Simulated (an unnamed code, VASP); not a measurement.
## Mg3Cd2Te3 in VASP and in the unnamed code

```
Mg Cd Te
1.0
     5.00071    0.00000    0.00000
    -2.50036    4.33075    0.00000
     0.00000    0.00000    9.55887
Mg Cd Te
3 2 3
Direct
  0.00000 0.00000 0.50000
  0.00000 0.00000 0.79349
  0.00000 0.00000 0.20651
  0.33333 0.66667 0.00000
  0.66667 0.33333 0.00000
  0.50000 0.00000 0.50000
  0.00000 0.50000 0.50000
  0.50000 0.50000 0.50000
```

Alike in both runs: task relaxation of cell and atoms; functional PBE; k mesh 4 × 4 × 2; occupations gaussian, width 0.2 eV; no spin polarisation.

```csv
,VASP,unnamed code
version,VASP 6.6.1,unnamed code
potentials or method,"VASP PAW PBE potentials, release 64 (Mg, Cd, Te)","scalar-relativistic, plane waves, PAW"
plane-wave cutoff (eV),600,420
valence electrons in the cell,48,118
```

|  | VASP | unnamed code | unnamed code less VASP |
| --- | --- | --- | --- |
| gap on the k mesh at the Fermi level, each at its own relaxed structure (eV) | none | none | - |
| relaxed volume (Å³/atom) | 35.71 | 36.15 | +0.443 |
| relaxed length of the cell vector where the two differ most in proportion (Å) | 6.173 | 6.201 | +0.0277 |

A gap of «none» marks a metal or a gap that the smearing closes. VASP's potentials hold 48 valence electrons a cell and the unnamed code's 118, so a difference there can come from the potentials and not from the codes.

The k mesh is coarse, so the values compare programs but aren't converged. Neither program's run includes spin-orbit coupling. Noted on VASP's run: the volume moved by over 15 %.

Time and hardware:

- unnamed code: 96 s of wall time on 1 thread of an Intel Xeon Platinum 8375C (Ice Lake), started by `dft run input.yaml --threads 1 --pin off --max-ram 2560MiB --backend cpu --events-out ev --progress --plain --runs-dir out`.

Each run was timed once on a host shared with other jobs, which can slow it. The unnamed code's time covers its whole relaxation, of 11 steps. The unnamed code was a development build. These times show the scale of the cost.
